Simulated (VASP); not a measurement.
# HfO2 (l.b) (Fm-3m) in VASP: single point with LDA

Aim: the single point of HfO2 (l.b) with LDA.

All numbers are computed with VASP 6.6.1; they aren't measurements. Logs are shortened: lines on timing, memory, paths and dates and some standing lists are left out, and cuts for length are marked.

**1. The cell of the first run**

Symmetry: Fm-3m, No. 225, cubic system. The conventional cell has a = 5.002 Å, b = 5.002 Å, c = 5.002 Å, α = 90.00°, β = 90.00°, γ = 90.00°. Within 2.9 Å of Hf (site symmetry m-3m) lie 8 O at 2.17 Å. Within 2.9 Å of O (site symmetry -43m) lie 4 Hf at 2.17 Å and 6 O at 2.50 Å.

**2. Single point, LDA**

Input file INCAR:

```
SYSTEM = HfO2
  ALGO = Normal
  EDIFF = 1E-6
  ENCUT = 600
  GGA = CA
  GGA_COMPAT = .FALSE.
  ISIF = 2
  ISMEAR = 0
  LASPH = .TRUE.
  LCHARG = .FALSE.
  LREAL = .FALSE.
  LWAVE = .FALSE.
  NBANDS = 18
  NELM = 120
  PREC = Accurate
  SIGMA = 0.02
```

Input file KPOINTS:

```
k-points
0
G
  8 8 8
  0 0 0
```

Input file POSCAR:

```
HfO2
1.0
    0.0000000000      2.5008846597      2.5008846597
    2.5008846597      0.0000000000      2.5008846597
    2.5008846597      2.5008846597      0.0000000000
Hf O
1 2
Direct
    0.0000000000      0.0000000000      0.0000000000
    0.2500000000      0.2500000000      0.2500000000
    0.7500000000      0.7500000000      0.7500000000
```

Potentials or basis: VASP PAW LDA potentials, release 64 (Hf_pv, O).

The run is started by

```console
cat potpaw_LDA.64/Hf_pv/POTCAR potpaw_LDA.64/O/POTCAR > POTCAR
mpirun -np 1 vasp_std > vasp.out
```

OUTCAR:

```text
SYSTEM = HfO2
   EDIFF = 1E-6
   ENCUT = 600
   GGA = CA
   ISIF = 2
   ISMEAR = 0
   LASPH = .TRUE.
   LREAL = .FALSE.
   NELM = 120
   PREC = Accurate

 ion  position               nearest neighbor table
   1  0.000  0.000  0.000-   3 2.17   3 2.17   3 2.17   2 2.17   2 2.17   2 2.17   3 2.17   2 2.17

   2  0.250  0.250  0.250-   1 2.17   1 2.17   1 2.17   1 2.17
   3  0.750  0.750  0.750-   1 2.17   1 2.17   1 2.17   1 2.17

  LATTYP: Found a face centered cubic cell.
 ALAT       =     5.0017693194

  Lattice vectors:

 A1 = (   0.0000000000,   2.5008846597,   2.5008846597)
 A2 = (   2.5008846597,   0.0000000000,   2.5008846597)
 A3 = (   2.5008846597,   2.5008846597,   0.0000000000)

Analysis of symmetry for initial positions (statically):
=====================================================================
 Subroutine PRICEL returns:
 Original cell was already a primitive cell.

 Routine SETGRP: Setting up the symmetry group for a
 face centered cubic supercell.

 Subroutine GETGRP returns: Found 48 space group operations
 (whereof 48 operations were pure point group operations)
 out of a pool of 48 trial point group operations.

The static configuration has the point symmetry O_h .

Analysis of symmetry for dynamics (positions and initial velocities):
=====================================================================
 Subroutine PRICEL returns:
 Original cell was already a primitive cell.

 Routine SETGRP: Setting up the symmetry group for a
 face centered cubic supercell.

 Subroutine GETGRP returns: Found 48 space group operations
 (whereof 48 operations were pure point group operations)
 out of a pool of 48 trial point group operations.

The dynamic configuration has the point symmetry O_h .

 Subroutine INISYM returns: Found 48 space group operations
 (whereof 48 operations are pure point group operations),
 and found     1 'primitive' translations

----------------------------------------------------------------------------------------

                                     Primitive cell

  volume of cell :      31.2832

  direct lattice vectors                    reciprocal lattice vectors
     0.000000000  2.500884660  2.500884660    -0.199929252  0.199929252  0.199929252
     2.500884660  0.000000000  2.500884660     0.199929252 -0.199929252  0.199929252
     2.500884660  2.500884660  0.000000000     0.199929252  0.199929252 -0.199929252

  length of vectors
     3.536785004  3.536785004  3.536785004     0.346287623  0.346287623  0.346287623

  position of ions in fractional coordinates (direct lattice)
     0.000000000  0.000000000  0.000000000
     0.250000000  0.250000000  0.250000000
     0.750000000  0.750000000  0.750000000

  ion indices of the primitive-cell ions
   primitive index   ion index
                 1           1
                 2           2
                 3           3

----------------------------------------------------------------------------------------

 KPOINTS: k-points

Automatic generation of k-mesh.
 Grid dimensions read from file:
 generate k-points for:    8    8    8

 Generating k-lattice:

  Cartesian coordinates                     Fractional coordinates (reciprocal lattice)
    -0.024991157  0.024991157  0.024991157     0.125000000  0.000000000  0.000000000
     0.024991157 -0.024991157  0.024991157     0.000000000  0.125000000  0.000000000
     0.024991157  0.024991157 -0.024991157     0.000000000  0.000000000  0.125000000

  Length of vectors
     0.043285953  0.043285953  0.043285953

  Shift w.r.t. Gamma in fractional coordinates (k-lattice)
     0.000000000  0.000000000  0.000000000

 Subroutine IBZKPT returns following result:
 ===========================================

 Found     29 irreducible k-points:

 Following reciprocal coordinates:
            Coordinates               Weight
  0.000000  0.000000  0.000000      1.000000
  0.125000  0.000000  0.000000      8.000000
  0.250000  0.000000  0.000000      8.000000
  0.375000  0.000000  0.000000      8.000000
  0.500000  0.000000  0.000000      4.000000
  0.125000  0.125000  0.000000      6.000000
[... 16 lines left out ...]
  0.500000  0.250000  0.125000     48.000000
 -0.375000  0.250000  0.125000     24.000000
 [... further k-points ...]
   k-points           NKPTS =     29   k-points in BZ     NKDIM =     29   number of bands    NBANDS=     18
   number of dos      NEDOS =    301   number of ions     NIONS =      3
   total plane-waves  NPLWV =  21952
   dimension x,y,z NGX =    28 NGY =   28 NGZ =   28
   dimension x,y,z NGXF=    56 NGYF=   56 NGZF=   56
   ions per type =               1   2
   NGX,Y,Z   is equivalent  to a cutoff of  13.16, 13.16, 13.16 a.u.
   NGXF,Y,Z  is equivalent  to a cutoff of  26.32, 26.32, 26.32 a.u.
 SYSTEM =  HfO2
   PREC   = accura    normal or accurate (medium, high low for compatibility)
   ISTART =      0    job   : 0-new  1-cont  2-samecut
   ICHARG =      2    charge: 1-file 2-atom 10-const
   ISPIN  =      1    spin polarized calculation?
   LNONCOLLINEAR =      F non collinear calculations
   LSORBIT =      F    spin-orbit coupling
   LASPH  =      T    aspherical Exc in radial PAW
   ENCUT  =  600.0 eV  44.10 Ry    6.64 a.u.   7.06  7.06  7.06*2*pi/ulx,y,z
   NELM   =    120;   NELMIN=  2; NELMDL= -5     # of ELM steps
   EDIFF  = 0.1E-05   stopping-criterion for ELM
   LREAL  =      F    real-space projection
   EDIFFG = 0.1E-04   stopping-criterion for IOM
   NSW    =      0    number of steps for IOM
   IBRION =     -1    ionic relax: 0-MD 1-quasi-New 2-CG
   NFREE  =      0    steps in history (QN), initial steepest desc. (CG)
   ISIF   =      2    stress and relaxation
   ISYM   =      2    0-nonsym 1-usesym 2-fastsym
   POTIM  = 0.5000    time-step for ionic-motion
   TEBEG  =    0.0;   TEEND  =   0.0 temperature during run
   PSTRESS=    0.0 pullay stress
   NELECT =      22.0000    total number of electrons
   NUPDOWN=      -1.0000    fix difference up-down
   EMIN   =  10.00;   EMAX   =-10.00  energy-range for DOS
   EFERMI =   0.00;   METHOD = LEGACY
   ISMEAR =     0;   SIGMA  =   0.02  broadening in eV -4-tet -1-fermi 0-gaus
   EFERMI_NEDOS =   21; number of points for ismear=-14 and -15
   IALGO  =     38    algorithm
   IMIX   =      4    mixing-type and parameters
     AMIX     =   0.40;   BMIX     =  1.00
     AMIX_MAG =   1.60;   BMIX_MAG =  1.00
  volume/ion in A,a.u.               =      10.43        70.37
  Fermi-wavevector in a.u.,A,eV,Ry     =   1.455835  2.751129 28.836931  2.119455
  Thomas-Fermi vector in A             =   2.572823
   LORBIT       =      0    0 simple, 1 ext, 2 COOP (PROOUT), +10 PAW based schemes
   GGA     = CA    functional components
   LHFCALC =     F    Hartree Fock is set to
   AEXX    =    0.0000 exact exchange contribution
   IVDW    =     0    specifies the selected vdW correction
   LEPSILON=     F    determine dielectric tensor
   LRPA    =     F    only Hartree local field effects (RPA)
 non-spin polarized calculation
 Gauss-broadening in eV      SIGMA  =   0.02
  energy-cutoff  :      600.00
  volume of cell :       31.28
 maximum number of plane-waves:      1056
   NGX = 15   NGY = 15   NGZ = 15

 number of electron      22.0000000 magnetization

 Free energy of the ion-electron system (eV)
  ---------------------------------------------------
  ext. energy  EPLUGINS =         0.00000000
  ---------------------------------------------------
  free energy    TOTEN  =       -33.07377636 eV

  energy without entropy =      -33.07377636  energy(sigma->0) =      -33.07377636

 E-fermi :   4.5950     XC(G=0): -12.5262

 val. band max:        4.4136080505   @ k =   0.5000   0.5000   0.0000
 cond. band min:       8.1159596541   @ k =   0.5000   0.5000   0.0000
 fundamental gap:      3.7023516036
 Fermi energy:         4.5950287697

 k-point     1 :       0.0000    0.0000    0.0000
  band No.  band energies     occupation
      1     -24.8993      2.00000
      2     -24.8993      2.00000
      3     -24.8993      2.00000
      4     -14.3195      2.00000
      5     -10.9473      2.00000
      6      -1.2501      2.00000
[... 10 lines left out ...]
     17      15.2999      0.00000
     18      17.2680      0.00000

 k-point     2 :       0.1250    0.0000    0.0000
  band No.  band energies     occupation
      1     -24.9848      2.00000
      2     -24.9085      2.00000
      3     -24.9085      2.00000
      4     -14.0810      2.00000
      5     -11.1460      2.00000
      6      -1.0897      2.00000
[... 10 lines left out ...]
     17      15.0019      0.00000
     18      17.2501      0.00000

 k-point     3 :       0.2500    0.0000    0.0000
  band No.  band energies     occupation
      1     -25.1813      2.00000
      2     -24.9305      2.00000
      3     -24.9305      2.00000
      4     -13.5252      2.00000
      5     -11.5287      2.00000
      6      -0.6980      2.00000
[... 10 lines left out ...]
     17      14.4813      0.00000
     18      17.1677      0.00000

 k-point     4 :       0.3750    0.0000    0.0000
  band No.  band energies     occupation
      1     -25.3656      2.00000
      2     -24.9523      2.00000
      3     -24.9523      2.00000
      4     -13.0819      2.00000
      5     -11.6998      2.00000
      6      -0.3192      2.00000
[... 375 lines left out ...]
      4     -13.0362      2.00000
      5     -11.8229      2.00000
      6      -0.6758      2.00000
[... 10 lines left out ...]
     17      14.5587      0.00000
     18      17.2334      0.00000

 k-point    23 :       0.5000    0.2500    0.1250
  band No.  band energies     occupation
      1     -25.3303      2.00000
      2     -25.0895      2.00000
      3     -24.9838      2.00000
      4     -12.6221      2.00000
      5     -11.9576      2.00000
      6      -0.6888      2.00000
[... 10 lines left out ...]
     17      15.3470      0.00000
     18      17.2227      0.00000

 k-point    24 :      -0.3750    0.2500    0.1250
  band No.  band energies     occupation
      1     -25.3654      2.00000
      2     -25.1171      2.00000
      3     -24.9962      2.00000
      4     -12.5544      2.00000
      5     -11.8875      2.00000
      6      -0.6922      2.00000
[... 10 lines left out ...]
     17      15.4352      0.00000
     18      17.2191      0.00000

 [... further k-points ...]
[... 5 lines left out ...]
  --------------------------------------------------------------------------------------
  -------------------------------------------------------------------------------------
  Total       -0.7103048     -0.7103048     -0.7103048      0.0000000      0.0000000     -0.0000000
  in kB      -36.3784615    -36.3784615    -36.3784615      0.0000000      0.0000000     -0.0000000
  external PRESSURE =     -36.3784615 kB  Pullay stress =       0.0000000 kB

 VOLUME and BASIS-vectors are now :
 -----------------------------------------------------------------------------
  energy-cutoff  :      600.00
  volume of cell :       31.28
      direct lattice vectors                 reciprocal lattice vectors
     0.000000000  2.500884660  2.500884660    -0.199929252  0.199929252  0.199929252
     2.500884660  0.000000000  2.500884660     0.199929252 -0.199929252  0.199929252
     2.500884660  2.500884660  0.000000000     0.199929252  0.199929252 -0.199929252

 POSITION                                       TOTAL-FORCE (eV/Angst)
 -----------------------------------------------------------------------------------
      0.00000      0.00000      0.00000         0.000000      0.000000      0.000000
      1.25044      1.25044      1.25044         0.000000      0.000000      0.000000
      3.75133      3.75133      3.75133        -0.000000     -0.000000     -0.000000
 -----------------------------------------------------------------------------------
    total drift:                                0.000000      0.000000      0.000000

  FREE ENERGIE OF THE ION-ELECTRON SYSTEM (eV)
  ---------------------------------------------------
  free  energy   TOTEN  =       -33.0737763648 eV

  energy  without entropy=      -33.0737763648  energy(sigma->0) =      -33.07377636
```

Wall time 15 s (1 thread of Intel Xeon Platinum 8375C at 2.90GHz (Ice Lake), shared host); peak memory 0.15 GiB.

Results:

```yaml
Free_energy: -33.0738 eV
Pressure: -3.6 GPa
Band_gap_on_the_k_mesh: 3.70 eV, direct
```

Levels at points of the mesh, in eV from the valence-band top:
| k point | band 9 | band 10 | band 11 | band 12 | band 13 | band 14 |
| --- | --- | --- | --- | --- | --- | --- |
| (0.00, 0.00, 0.00) | -0.63 | -0.63 | -0.63 | 3.78 | 3.78 | 6.02 |
| (0.50, 0.00, 0.00) | -2.85 | -1.88 | -1.88 | 4.57 | 4.57 | 7.33 |
| (0.50, 0.50, 0.00) | -1.62 | -1.62 | 0.00 | 3.70 | 5.54 | 6.97 |

Caveat: spin-orbit coupling is left out, which moves the levels of the heavy elements.
